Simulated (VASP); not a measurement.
# Ga10SiO18 (a cell with a defect) in VASP: settings compared

The runs below take Ga10SiO18 (a cell with a defect) through single point, with LDA, r2SCAN.

All numbers are computed with VASP 6.6.1; they aren't measurements. Logs are shortened: lines on timing, memory, paths and dates and some standing lists are left out, and cuts for length are marked.

### Step 1. The cell of the first run

The cell holds a defect, 29 atoms: a = 9.250 Å, b = 5.877 Å, c = 6.416 Å, α = 103.29°, β = 103.90°, γ = 90.00°.

### Step 2. Single point, LDA

INCAR reads:

```
SYSTEM = Ga10SiO18
  ALGO = Normal
  EDIFF = 1E-6
  ENCUT = 520
  GGA_COMPAT = .False.
  ISIF = 2
  ISMEAR = -1
  LASPH = .True.
  LCHARG = .False.
  LREAL = .False.
  LWAVE = .False.
  NBANDS = 141
  NELECT = 244.0
  NELM = 120
  PREC = Accurate
  SIGMA = 0.01
```

KPOINTS reads:

```
Automatic mesh
0
Gamma
  1 1 1
  0.25 0.25 0.25
```

POSCAR reads:

```
Ga10SiO18
1.0
    0.0000000000      9.2496621800      0.0000000000
   -1.3977182400      0.0000000000      5.7085775500
    6.2279771500     -1.5416103600      0.0067278600
Si Ga O
1 10 18
Direct
    0.4421609500      0.6821974500      0.6782977100
    0.2163031100      0.3193884500      0.3172953100
    0.3076049700      0.1983487900      0.8037293900
    0.0371933100      0.7869426100      0.1987946300
    0.5542618800      0.3240433300      0.3173201200
    0.6348310100      0.1969622000      0.8213002700
    0.3579874400      0.7990724000      0.1708919200
    0.7931677800      0.6855405600      0.6902065500
    0.8914653000      0.3165097800      0.3289634800
    0.9658385100      0.1984810700      0.8143973500
    0.6930218100      0.7914773900      0.1717776400
    0.1672121400      0.7460718800      0.0246003700
    0.1672774300      0.2452801700      0.9728750900
    0.3127316500      0.4371826500      0.6454144400
    0.0544633800      0.5297505000      0.3218189400
    0.0610172200      0.1050772100      0.3477636700
    0.3179316600      0.8912214700      0.6592237800
    0.4944469900      0.7346437700     -0.0153598000
    0.4984547500      0.2639423800      0.9943806400
    0.6009826000      0.4392538600      0.6594636700
    0.4055056300      0.5845234200      0.3641917500
    0.3888897800      0.1169514800      0.3102982500
    0.6031555900      0.8688510900      0.6909592600
    0.8393796500      0.7466297100      0.0174210500
    0.8287891500      0.2482995200      0.9966249800
    0.9137508800      0.4182380600      0.6453838300
    0.7161353700      0.5640950700      0.3388888300
    0.7112447700      0.1056741000      0.3119348500
    0.9115209300      0.9088684300      0.6411721800
```

Potentials or basis: VASP PAW LDA potentials, release 64 (Si, Ga_d, O).

Launch:

```console
> cat potpaw_LDA.64/Si/POTCAR potpaw_LDA.64/Ga_d/POTCAR potpaw_LDA.64/O/POTCAR > POTCAR
> mpirun -np 1 vasp_std > vasp.out
```

OUTCAR:

```text
SYSTEM = Ga10SiO18
   EDIFF = 1E-6
   ENCUT = 520
   ISIF = 2
   ISMEAR = -1
   LASPH = .True.
   LREAL = .False.
   NELECT = 244.0
   NELM = 120
   PREC = Accurate

 ion  position               nearest neighbor table
   1  0.442  0.682  0.678-  17 1.69  14 1.81  23 1.82  18 1.86  21 1.91  20 2.05
   2  0.216  0.319  0.317-  15 1.94  16 1.98  22 1.99  14 2.03  13 2.09  21 2.26
   3  0.308  0.198  0.804-  17 1.84  13 1.86  19 1.87  14 1.92
   4  0.037  0.787  0.199-  12 1.81  15 1.85  16 1.88  24 1.90
   5  0.554  0.324  0.317-  28 1.94  22 1.94  19 1.96  27 2.02  21 2.08  20 2.08
   6  0.635  0.197  0.821-  25 1.86  19 1.86  23 1.91  20 1.93
   7  0.358  0.799  0.171-  12 1.78  22 1.87  18 1.92  21 1.94
   8  0.793  0.686  0.690-  29 1.84  26 1.93  24 1.99  23 2.06  27 2.14  20 2.23
   9  0.891  0.317  0.329-  26 1.94  15 1.98  16 2.00  25 2.01  28 2.04  27 2.18
  10  0.966  0.198  0.814-  29 1.80  26 1.86  13 1.88  25 1.90
  11  0.693  0.791  0.172-  24 1.85  28 1.85  27 1.88  18 1.92
  12  0.167  0.746  0.025-   7 1.78   4 1.81
  13  0.167  0.245  0.973-   3 1.86  10 1.88   2 2.09
  14  0.313  0.437  0.645-   1 1.81   3 1.92   2 2.03
  15  0.054  0.530  0.322-   4 1.85   2 1.94   9 1.98
  16  0.061  0.105  0.348-   4 1.88   2 1.98   9 2.00
  17  0.318  0.891  0.659-   1 1.69   3 1.84
  18  0.494  0.735  0.985-   1 1.86   7 1.92  11 1.92
  19  0.498  0.264  0.994-   6 1.86   3 1.87   5 1.96
  20  0.601  0.439  0.659-   6 1.93   1 2.05   5 2.08   8 2.23
  21  0.406  0.585  0.364-   1 1.91   7 1.94   5 2.08   2 2.26
  22  0.389  0.117  0.310-   7 1.87   5 1.94   2 1.99
  23  0.603  0.869  0.691-   1 1.82   6 1.91   8 2.06
  24  0.839  0.747  0.017-  11 1.85   4 1.90   8 1.99
  25  0.829  0.248  0.997-   6 1.86  10 1.90   9 2.01
  26  0.914  0.418  0.645-  10 1.86   8 1.93   9 1.94
  27  0.716  0.564  0.339-  11 1.88   5 2.02   8 2.14   9 2.18
  28  0.711  0.106  0.312-  11 1.85   5 1.94   9 2.04
  29  0.912  0.909  0.641-  10 1.80   8 1.84

  LATTYP: Found a triclinic cell.
 ALAT       =     5.8771994966
 B/A-ratio  =     1.6412011407
 C/A-ratio  =     2.7541529852
 COS(alpha) =     0.0064926560
 COS(beta)  =     0.5439765005
 COS(gamma) =     0.7621873503

  Lattice vectors:

 A1 = (   1.3977182400,   0.0000000000,  -5.7085775500)
 A2 = (   7.6256953900,  -1.5416103600,  -5.7018496900)
 A3 = (  -9.6605178200,  -6.1664414600, -11.4306108200)

Analysis of symmetry for initial positions (statically):
=====================================================================
 Subroutine PRICEL returns:
 Original cell was already a primitive cell.

[... 156 lines left out ...]
   NFREE  =      0    steps in history (QN), initial steepest desc. (CG)
   ISIF   =      2    stress and relaxation
   ISYM   =      2    0-nonsym 1-usesym 2-fastsym
   POTIM  = 0.5000    time-step for ionic-motion
   TEBEG  =    0.0;   TEEND  =   0.0 temperature during run
   PSTRESS=    0.0 pullay stress
   NELECT =     244.0000    total number of electrons
   NUPDOWN=      -1.0000    fix difference up-down
   EMIN   =  10.00;   EMAX   =-10.00  energy-range for DOS
   EFERMI =   0.00;   METHOD = LEGACY
   ISMEAR =    -1;   SIGMA  =   0.01  broadening in eV -4-tet -1-fermi 0-gaus
   EFERMI_NEDOS =   21; number of points for ismear=-14 and -15
   IALGO  =     38    algorithm
   IMIX   =      4    mixing-type and parameters
     AMIX     =   0.40;   BMIX     =  1.00
     AMIX_MAG =   1.60;   BMIX_MAG =  1.00
  volume/ion in A,a.u.               =      11.34        76.54
  Fermi-wavevector in a.u.,A,eV,Ry     =   1.481948  2.800475 29.880695  2.196169
  Thomas-Fermi vector in A             =   2.595795
   LORBIT       =      0    0 simple, 1 ext, 2 COOP (PROOUT), +10 PAW based schemes
   GGA     = CA    functional components
   LHFCALC =     F    Hartree Fock is set to
   AEXX    =    0.0000 exact exchange contribution
   IVDW    =     0    specifies the selected vdW correction
   LEPSILON=     F    determine dielectric tensor
   LRPA    =     F    only Hartree local field effects (RPA)
 non-spin polarized calculation
  energy-cutoff  :      520.00
  volume of cell :      328.94
 maximum number of plane-waves:      8866
 NGX is ok and might be reduce to    70
   NGX = 35   NGY = 21   NGZ = 23

 number of electron     244.0000002 magnetization

 Free energy of the ion-electron system (eV)
  ---------------------------------------------------
  ext. energy  EPLUGINS =         0.00000000
  ---------------------------------------------------
  free energy    TOTEN  =      -191.02454157 eV

  energy without entropy =     -191.02454157  energy(sigma->0) =     -191.02454157

 E-fermi :   3.3601     XC(G=0): -11.6260

 val. band max:        3.0884704290   @ k =   0.2500   0.2500   0.2500
 cond. band min:       6.6255955553   @ k =   0.2500   0.2500   0.2500
 fundamental gap:      3.5371251263
 Fermi energy:         3.3601029102

 k-point     1 :       0.2500    0.2500    0.2500
  band No.  band energies     occupation
      1     -15.9703      2.00000
      2     -15.3678      2.00000
      3     -15.0902      2.00000
      4     -14.9291      2.00000
      5     -14.7659      2.00000
      6     -14.6612      2.00000
[... 126 lines left out ...]
    133       9.8995      0.00000
    134      10.3336      0.00000
 [bands above 134 left out]

------------------------ aborting loop because EDIFF is reached ----------------------------------------

  FORCE on cell =-STRESS in cart. coord.  units (eV):
  Direction    XX          YY          ZZ          XY          YZ          ZX
  --------------------------------------------------------------------------------------
  -------------------------------------------------------------------------------------
  Total       -5.3850804     -4.4102873     -6.8102991      0.0551499      0.3927623     -0.6968741
  in kB      -26.2293259    -21.4813625    -33.1711958      0.2686206      1.9130431     -3.3942927
  external PRESSURE =     -26.9606280 kB  Pullay stress =       0.0000000 kB

 VOLUME and BASIS-vectors are now :
 -----------------------------------------------------------------------------
  energy-cutoff  :      520.00
  volume of cell :      328.94
      direct lattice vectors                 reciprocal lattice vectors
     0.000000000  9.249662180  0.000000000     0.026753887  0.108112056  0.006550563
    -1.397718240  0.000000000  5.708577550    -0.000189185  0.000000000  0.175128666
     6.227977150 -1.541610360  0.006727860     0.160523321  0.000000000  0.039303377

 POSITION                                       TOTAL-FORCE (eV/Angst)
 -----------------------------------------------------------------------------------
      3.27090      3.04417      3.89894        -0.013646     -0.046125     -0.007214
      1.52969      1.51158      1.82539         0.054868     -0.058034     -0.019253
      4.72837      1.60620      1.13770         0.053532      0.096576      0.003326
      0.13816      0.03756      4.49366        -0.097712      0.015322     -0.049929
      1.52334      4.63755      1.85196        -0.050850      0.016597     -0.026456
      4.83974      4.60585      1.12990         0.118358     -0.022692      0.036252
[... 21 lines left out ...]
      1.79502      6.09789      0.60535        -0.181519      0.003910      0.053044
      2.72286      7.44282      5.19266         0.217445     -0.250491      0.110029
 -----------------------------------------------------------------------------------
    total drift:                               -0.001722     -0.001241      0.000497

  FREE ENERGIE OF THE ION-ELECTRON SYSTEM (eV)
  ---------------------------------------------------
  free  energy   TOTEN  =      -191.0245415670 eV

  energy  without entropy=     -191.0245415670  energy(sigma->0) =     -191.02454157
```

stdout:

```text
POSCAR found type information on POSCAR SiGaO
 POSCAR found :  3 types and      29 ions
 scaLAPACK will be used
 -----------------------------------------------------------------------------
|                                                                             |
|                                                                             |
|     You have a (more or less) 'large supercell' and for larger cells it     |
|     might be more efficient to use real-space projection operators.         |
|     Therefore, try LREAL= Auto in the INCAR file.                           |
|     Mind: For very accurate calculation, you might also keep the            |
|     reciprocal projection scheme (i.e. LREAL=.FALSE.).                      |
|                                                                             |
 -----------------------------------------------------------------------------

 LDA part: xc-table for (Slater(with rela. corr.)+CA(PZ))
 , standard interpolation
 POSCAR, INCAR and KPOINTS ok, starting setup
 FFT: planning ... GRIDC
 FFT: planning ... GRID_SOFT
 FFT: planning ... GRID
 WAVECAR not read
 entering main loop
 the old and the new charge density differ
 old charge density:   242.00000 new  244.00000
    0.310E+01
```

Run time: 2 min. Hardware: 1 thread of Intel Xeon 8259CL, shared host; peak memory 0.3 GiB.

Results:

| Quantity | Value |
| --- | --- |
| Free energy | -191.0245 eV |
| Largest force | 0.476 eV/Å |

Forces in eV/Å, atoms in the order of the input:
```
Si  -0.014 -0.046 -0.007
Ga   0.055 -0.058 -0.019
Ga   0.054  0.097  0.003
Ga  -0.098  0.015 -0.050
Ga  -0.051  0.017 -0.026
Ga   0.118 -0.023  0.036
Ga  -0.050 -0.039  0.011
Ga  -0.019  0.076  0.004
Ga   0.028  0.040  0.017
Ga  -0.050 -0.074  0.005
Ga  -0.027  0.037  0.006
O    0.460  0.030  0.117
O   -0.069 -0.014 -0.028
O   -0.065  0.174 -0.133
O   -0.173  0.012 -0.152
O   -0.241 -0.011  0.050
O    0.169  0.248  0.151
O    0.088  0.017  0.054
O   -0.074  0.021 -0.067
O   -0.062 -0.020 -0.003
O    0.045  0.024 -0.026
O   -0.170  0.006  0.062
O    0.171 -0.006 -0.028
O    0.059 -0.048  0.033
O   -0.081 -0.004 -0.036
O   -0.076 -0.185 -0.101
O    0.037 -0.038 -0.035
O   -0.182  0.004  0.053
O    0.217 -0.250  0.110
```

Caveat: the k points lie up to 1.10 Å⁻¹ apart, too coarse for converged energies, forces and pressures; the cell carries a net charge on a neutralising background, which shifts energy and pressure; the cell is charged against a uniform background, so pressure and absolute levels hang on convention.

### Step 3. Single point, r2SCAN

POSCAR reads:

```
Ga10SiO18
1.0
    0.0000000000      9.2496621800      0.0000000000
   -1.3977182400      0.0000000000      5.7085775500
    6.2279771500     -1.5416103600      0.0067278600
Si Ga O
1 10 18
Direct
    0.1212602600      0.6865387800      0.6919545700
    0.2268331800      0.3289465200      0.3365452200
    0.2960800900      0.2039855700      0.8249579300
    0.0307285200      0.7992672000      0.1786569200
    0.5506340500      0.3187653100      0.3226255500
    0.6381088500      0.1948867400      0.8082706800
    0.3691358200      0.7875805700      0.1875852600
    0.7721223900      0.6777053000      0.6846510300
    0.8874625300      0.3220675500      0.3130051700
    0.9739157700      0.1954358400      0.8163874500
    0.6927598700      0.7978763300      0.1837655500
    0.1658534700      0.7372680100     -0.0043177400
    0.1620818900      0.2592740900      1.0066199100
    0.2398001400      0.4417733200      0.6618172300
    0.0601282500      0.5842986800      0.3669423900
    0.0543168600      0.1139571300      0.3206028500
    0.2391033100      0.8964343800      0.6761695700
    0.5033285400      0.7540657800      0.0234187000
    0.4961217400      0.2459657300      0.9780700300
    0.6300118100      0.4183013700      0.6429433100
    0.3852778300      0.5378964700      0.3222971100
    0.3841552000      0.1042962800      0.3430164400
    0.6407943900      0.9070013200      0.6367915200
    0.8353748900      0.7435992000      0.0128618400
    0.8371871000      0.2586432100      0.9886316600
    0.9557325800      0.4402831300      0.6585678900
    0.7333807700      0.5605152300      0.3421056600
    0.7261525100      0.1159760300      0.3135389800
    0.9623721000      0.8675118100      0.6889339800
```

INCAR.step1 reads:

```
SYSTEM = Ga10SiO18
  PREC = Accurate
  ENCUT = 580
  ISMEAR = -1
  SIGMA = 0.01
  LREAL = .False.
  LASPH = .True.
  NELM = 120
  NBANDS = 141
  NELECT = 244.0
  GGA = PE
  ALGO = Normal
  EDIFF = 1E-5
  LWAVE = .True.
  LCHARG = .False.
  GGA_COMPAT = .False.
```

INCAR.step2 reads:

```
SYSTEM = Ga10SiO18
  PREC = Accurate
  ENCUT = 580
  EDIFF = 1E-6
  ISMEAR = -1
  SIGMA = 0.01
  LREAL = .False.
  LASPH = .True.
  NELM = 120
  ALGO = Normal
  ISIF = 2
  LWAVE = .False.
  LCHARG = .False.
  METAGGA = R2SCAN
  LMIXTAU = .True.
  NBANDS = 141
  NELECT = 244.0
  ISTART = 1
  GGA_COMPAT = .False.
```

KPOINTS is that of step 2.

Potentials or basis: VASP PAW PBE potentials, release 64 (Si, Ga_d, O).

Launch:

```console
> cat potpaw_PBE.64/Si/POTCAR potpaw_PBE.64/Ga_d/POTCAR potpaw_PBE.64/O/POTCAR > POTCAR
> cp INCAR.step1 INCAR
> mpirun -np 1 vasp_std > vasp.out
> cp INCAR.step2 INCAR
> mpirun -np 1 vasp_std > vasp.out
```

Run time: 8.2 min. Hardware: 1 thread of Intel Xeon 8259CL, shared host; peak memory 0.51 GiB.

It converged, with:

```yaml
Free_energy: -280.8736 eV
Largest_force: 0.288 eV/Å
```

Forces on the atoms (eV/Å):
```
Si  -0.004  0.105  0.019
Ga  -0.003  0.037  0.003
Ga  -0.027  0.000  0.011
Ga   0.019  0.001 -0.012
Ga   0.073 -0.012  0.031
Ga  -0.053  0.015  0.035
Ga   0.003 -0.005 -0.024
Ga  -0.040 -0.050 -0.027
Ga  -0.002 -0.047  0.021
Ga   0.009 -0.009  0.023
Ga  -0.006 -0.012 -0.016
O   -0.030 -0.025  0.038
O   -0.030 -0.003 -0.041
O   -0.032 -0.160 -0.064
O   -0.010 -0.018 -0.010
O   -0.132 -0.016  0.013
O    0.144 -0.230  0.059
O    0.278  0.006  0.074
O    0.028 -0.009 -0.021
O   -0.026  0.151 -0.087
O   -0.138 -0.012 -0.080
O   -0.186 -0.007  0.009
O    0.165  0.147  0.088
O   -0.001  0.030  0.039
O    0.007  0.018 -0.043
O   -0.015 -0.010 -0.052
O    0.003  0.045  0.006
O   -0.121  0.013  0.001
O    0.127  0.056  0.007
```

Levels at points of the mesh, in eV from the Fermi level:
```
           k point  band 120  band 121  band 122  band 123  band 124  band 125
(0.25, 0.25, 0.25)     -0.71     -0.44     -0.28      3.92      4.69      5.08
```

Caveat: the k points lie up to 1.10 Å⁻¹ apart, too coarse for converged energies, forces and pressures; the cell carries a net charge on a neutralising background, which shifts energy and pressure; the cell is charged against a uniform background, so pressure and absolute levels hang on convention; the PAW data sets were made with another functional, which shifts forces and pressure a little.

(Continued in part 2 of 2.)
